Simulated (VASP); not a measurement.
The system is MgS.

```
Mg S
1.0
     0.00000    2.61513    2.61513
     2.61513    0.00000    2.61513
     2.61513    2.61513    0.00000
Mg S
1 1
Direct
  0.00000 0.00000 0.00000
  0.50000 0.50000 0.50000
```

- Program: VASP 6.6.1
- Task: relaxation of cell and atoms
- Functional: LDA
- Potentials or basis: VASP PAW LDA potentials, release 64 (Mg, S)
- Cutoff: 600 eV
- k mesh: 8 × 8 × 8
- Occupations: gaussian, width 0.01 eV
- Spin: no spin polarisation

At the start: pressure -4.9 GPa; volume 17.88 Å³/atom.

**Question.** How do energy, volume and symmetry change on relaxing?

**Answer.** Over 3 steps the energy falls by 18.1 meV/atom and the volume is 16.75 Å³/atom (-6.3 %); space group Fm-3m (No. 225, to 0.1 Å) before and after.

Step by step:
| step | energy change (eV) | largest force (eV/Å) | pressure (GPa) | volume (Å³) |
| --- | --- | --- | --- | --- |
| 1 | 0.0000 | 0.0000 | -4.85 | 35.77 |
| 2 | -0.0343 | 0.0000 | 1.25 | 33.04 |
| 3 | -0.0361 | 0.0000 | 0.01 | 33.51 |

Final structure:
```cif
data_structure
_symmetry_space_group_name_H-M 'P 1'
_symmetry_Int_Tables_number 1
_cell_length_a 3.6188
_cell_length_b 3.6188
_cell_length_c 3.6188
_cell_angle_alpha 60.000
_cell_angle_beta 60.000
_cell_angle_gamma 60.000
_cell_volume 33.51
loop_
_atom_site_label
_atom_site_type_symbol
_atom_site_fract_x
_atom_site_fract_y
_atom_site_fract_z
_atom_site_occupancy
Mg1 Mg 0.00000 0.00000 0.00000 1
S1 S 0.50000 0.50000 0.50000 1
```

Cost: the LDA cell relaxation behind this (2 atoms in its input) took 38 s (wall time) on one MPI rank of Intel Xeon 8259CL. Launch command: `mpirun -np 1 vasp_std > vasp.out`. The host was shared with other jobs, which can slow a run.
